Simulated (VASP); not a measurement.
CuSi16 (a cell with a defect): single point with PBE

CuSi16 (a cell with a defect):

```
Si Cu
1.0
     0.00000    5.43000    5.43000
     5.43000    0.00000    5.43000
     5.43000    5.43000    0.00000
Si Cu
16 1
Cartesian
  -0.0775 -0.0912 -0.0934
  1.2805 1.2464 1.2410
  2.6551 2.6911 0.0302
  4.0534 4.0241 1.3396
  2.6565 0.0355 2.6846
  4.0546 1.3418 4.0222
  5.4148 2.7754 2.7726
  6.6911 4.1716 4.1652
  0.0359 2.6544 2.6480
  1.3466 4.0198 4.0184
  2.7603 5.3833 2.7503
  4.1316 6.7156 4.1060
  2.7599 2.7507 5.3810
  4.1323 4.1110 6.7086
  5.5239 5.6056 5.5988
  6.9329 6.9175 6.9163
  8.4415 8.4917 8.4844
```

- Program: VASP 6.6.1
- Task: single point
- Functional: PBE
- Potentials or basis: VASP PAW PBE potentials, release 64 (Si, Cu)
- Cutoff: 520 eV
- k mesh: 2 × 2 × 2
- Occupations: gaussian, width 0.05 eV
- Spin: no spin polarisation
- Dipole correction: no
- Charge: 1
- Further INCAR settings: LREAL = Auto; ALGO = Normal; EDIFF = 1e-06; NBANDS = 52; NELECT = 74.0

| Item | Value |
| --- | --- |
| Largest force | 0.030 eV/Å |

Forces on the atoms (eV/Å):
```
Si   0.003  0.007  0.014
Si   0.022  0.011  0.017
Si   0.001 -0.004  0.009
Si  -0.002  0.009 -0.010
Si   0.005  0.020  0.000
Si  -0.010 -0.011 -0.004
Si   0.006 -0.009 -0.009
Si  -0.018 -0.001  0.002
Si   0.010  0.010  0.015
Si  -0.005  0.007  0.004
Si  -0.002  0.005 -0.005
Si   0.008 -0.005  0.006
Si   0.003  0.004  0.008
Si   0.009  0.009 -0.012
Si  -0.010 -0.021 -0.014
Si  -0.012 -0.013 -0.011
Cu  -0.009 -0.018 -0.010
```

Levels at points of the mesh, in eV from the Fermi level:
| k point | band 34 | band 35 | band 36 | band 37 | band 38 | band 39 | band 40 | band 41 |
| --- | --- | --- | --- | --- | --- | --- | --- | --- |
| (0.00, 0.00, 0.00) | -1.04 | -0.64 | -0.19 | -0.07 | 0.07 | 0.37 | 0.58 | 0.61 |
| (0.50, 0.00, 0.00) | -0.95 | -0.90 | -0.90 | -0.81 | 0.50 | 1.15 | 1.22 | 1.31 |
| (0.00, 0.50, 0.00) | -0.96 | -0.91 | -0.86 | -0.75 | 0.55 | 1.11 | 1.23 | 1.30 |
| (0.00, 0.00, 0.50) | -0.96 | -0.91 | -0.86 | -0.75 | 0.55 | 1.12 | 1.23 | 1.30 |
| (0.50, 0.50, 0.50) | -0.92 | -0.89 | -0.65 | -0.51 | 0.53 | 0.98 | 1.33 | 1.38 |
| (0.50, 0.50, 0.00) | -1.54 | -1.48 | -1.44 | -1.10 | 0.66 | 0.97 | 1.92 | 2.05 |
| (0.00, 0.50, 0.50) | -1.51 | -1.51 | -1.42 | -1.14 | 0.67 | 0.97 | 1.93 | 2.04 |
| (0.50, 0.00, 0.50) | -1.54 | -1.47 | -1.44 | -1.10 | 0.65 | 0.97 | 1.92 | 2.05 |

It took 5 min on 1 thread of Intel(R) Xeon(R) Platinum 8488C (Sapphire Rapids) (shared host), peak memory 0.49 GiB.

Caveat: the k points lie up to 0.50 Å⁻¹ apart; the cell carries a net charge on a neutralising background, which shifts energy and pressure; the cell is charged against a uniform background, so pressure and absolute levels hang on convention.
